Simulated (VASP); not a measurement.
# Si: single point with PBE

The system is Si, a slab with vacuum.

```
Si
1.0
     2.40669    0.00000    0.00000
     0.00000    2.40669    0.00000
     0.00000    0.00000   16.00000
Si
1
Direct
  0.00000 0.00000 0.50000
```

```
Program             : VASP 6.6.1
Task                : single point
Functional          : PBE
Potentials or basis : VASP PAW PBE potentials, release 64 (Si)
Cutoff              : 400 eV
k mesh              : 17 × 17 × 1
Occupations         : fermi-dirac, width 0.05 eV
Spin                : no spin polarisation
```

- Band gap on the k mesh: zero (bands 2 and 3 overlap by 1.15 eV)

Levels at points of the mesh, in eV from the Fermi level:
| k point | band 1 | band 2 | band 3 | band 4 | band 5 |
| --- | --- | --- | --- | --- | --- |
| (0.00, 0.00, 0.00) | -11.57 | -3.19 | 3.10 | 4.59 | 4.96 |

Wall time 18 s on 1 thread of Intel(R) Xeon(R) Processor (Emerald Rapids), with other jobs on the host, peak memory 0.16 GiB.
